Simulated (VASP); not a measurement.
Write the native input for VASP 6.6.1 that does the following.

- Task: single point
- Functional: LDA
- Potentials or basis: VASP PAW LDA potentials, release 64 (La, N)
- Cutoff: 520 eV
- k mesh: 6 × 6 × 4
- Occupations: gaussian, width 0.01 eV
- Spin: no spin polarisation
- Dipole correction: no
- Further INCAR settings: ALGO = Normal; EDIFF = 1e-06; NBANDS = 24

The structure of LaN lies in POSCAR:

```
LaN
1.0
    4.1362225300      0.0000000000      0.0000000000
   -2.0681112700      3.5820737900      0.0000000000
    0.0000000000      0.0000000000      5.9225931000
La N
2 2
Direct
    0.3272064870      0.6634396621      0.9928610458
    0.6622161463      0.3308212202      0.4927325619
    0.3290006513      0.6639491595      0.4058348417
    0.6596384417      0.3298152449      0.9055920053
```

The input as run:

INCAR

```
SYSTEM = LaN
ALGO = Normal ; EDIFF = 1E-6
ENCUT = 520 ; ISIF = 2
ISMEAR = 0 ; LASPH = .True.
LCHARG = .True. ; LELF = .True.
LREAL = .False. ; LVHAR = .True.
LWAVE = .False. ; NBANDS = 24
NELM = 80 ; PREC = Accurate
SIGMA = 0.01
```

KPOINTS

```
k-points
0
Gamma
  6 6 4
  0 0 0
```

Potentials or basis: VASP PAW LDA potentials, release 64 (La, N).

Launch:

```sh
$ cat potpaw_LDA.64/La/POTCAR potpaw_LDA.64/N/POTCAR > POTCAR
$ mpirun -np 1 vasp_std > vasp.out
```

Results of the run:

```
Pressure               : -4.5 GPa
Largest force          : 0.022 eV/Å
Band gap on the k mesh : 1.00 eV (least direct gap 1.47 eV)
```

Caveat: the cell stands under tension; spin-orbit coupling is left out, which moves the levels of the heavy elements.

Wall time 2 min on 1 thread of Intel(R) Xeon(R) 6975P-C (Granite Rapids), with other jobs on the host, peak memory 0.29 GiB.
